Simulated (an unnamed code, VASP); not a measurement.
MgI2 in VASP and in the unnamed code

```
Mg I
1.0
     4.13073    0.00000    0.00000
    -2.06536    3.57731    0.00000
     0.00000    0.00000    7.34043
Mg I
1 2
Direct
  0.00000 0.00000 0.00000
  0.33333 0.66667 0.77222
  0.66667 0.33333 0.22778
```

Change from the starting cell: strain along c alone, the other axes held, atoms relaxed: +4.5 %.

Alike in both runs: functional PBEsol; k mesh 6 × 6 × 4; occupations gaussian, width 0.02 eV; no spin polarisation.

The unnamed code relaxed the structure, and its values are those at the end. VASP's run is a single point on that final structure, the one shown.

|  | VASP | unnamed code |
| --- | --- | --- |
| version | VASP 6.6.1 | unnamed code |
| potentials or method | VASP PAW PBE potentials, release 64 (Mg, I) | scalar-relativistic, plane waves, PAW |
| plane-wave cutoff (eV) | 520 | 420 |
| valence electrons in the cell | 16 | 44 |

```tsv
	VASP	unnamed code	unnamed code less VASP
gap on the k mesh at the Fermi level (eV)	3.54	3.55	+0.011
least direct gap on the mesh (eV)	3.70	3.70	+0.007
pressure (GPa)	-0.1	-0.1	+0.02
rms of the force components (eV/Å)	0.003	0.001	-0.0019
```

VASP's potentials were made for PBE, not for PBEsol. VASP's potentials hold 16 valence electrons a cell and the unnamed code's 44, so a difference there can come from the potentials and not from the codes. The unnamed code's warnings: stress scf threshold loose.

Neither program's run includes spin-orbit coupling.

How long it took:

- unnamed code: 12 s of wall time on 1 thread of an Arm Neoverse V2, started by `dft run input.yaml --threads 1 --pin off --max-ram 2560MiB --backend cpu --events-out ev --progress --plain --runs-dir out`.

Each run was timed once on a host shared with other jobs, which can slow it. The unnamed code's time covers its whole relaxation, of 4 steps. The unnamed code was a development build.
